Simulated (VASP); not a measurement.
Set up this calculation in VASP 6.6.1, as the native input.

* Task: relaxation of cell and atoms
* Functional: PBE
* Potentials or basis: VASP PAW PBE potentials, release 64 (Co, Al)
* Cutoff: 600 eV
* k mesh: 14 × 14 × 14
* Occupations: fermi-dirac, width 0.1 eV
* Spin: no spin polarisation
* Target pressure: 0.03 GPa
* Dipole correction: no
* Further INCAR settings: ALGO = Normal; EDIFF = 1e-06; IBRION = 2; EDIFFG = -0.005; NSW = 60; ISIF = 3

The structure of AlCo (CsCl type) lies in POSCAR:

```
AlCo
1.0
    2.9466003437      0.0000000000      0.0000000000
    0.0000000000      2.9466003437      0.0000000000
    0.0000000000      0.0000000000      2.9466003437
Co Al
1 1
Direct
    0.0000000000      0.0000000000      0.0000000000
    0.5000000000      0.5000000000      0.5000000000
```

The input as run:

INCAR

```
ALGO = Normal
EDIFF = 1E-6
EDIFFG = -0.005
ENCUT = 600
GGA = PE
IBRION = 2
ISIF = 3
ISMEAR = -1
LASPH = True
LCHARG = False
LREAL = False
LWAVE = False
NELM = 100
NSW = 60
PREC = Accurate
PSTRESS = 0.3
SIGMA = 0.1
```

KPOINTS

```
k-points
0
Gamma
  14 14 14
```

Potentials or basis: VASP PAW PBE potentials, release 64 (Co, Al).

Run with:

```sh
$ cat potpaw_PBE.64/Co/POTCAR potpaw_PBE.64/Al/POTCAR > POTCAR
$ mpirun -np 1 vasp_std > vasp.out
```

Results of the run:

```yaml
Relaxed_volume: 11.61 Å³/atom
Relaxed_cell: a = 2.853 Å, b = 2.853 Å, c = 2.853 Å, α = 90.00°, β = 90.00°, γ = 90.00°
Space_group_after_relaxing_to_0.1_Å: Pm-3m (No. 221)
Energy_change_on_relaxing_the_run_minimises_the_enthalpy: -57.2 meV/atom
Ionic_steps: 3
Pressure_after_relaxing: 0.0 GPa
Band_gap_on_the_k_mesh: zero (bands 6 and 7 overlap by 2.63 eV)
```

Caveat: the cell is relaxed towards a set pressure, so the run minimises the enthalpy, not the energy; the run has no spin polarisation.

Wall time 37 s on 1 thread of AMD EPYC 9R45 96-Core Processor (Zen 5), on a shared host, peak memory 0.15 GiB.
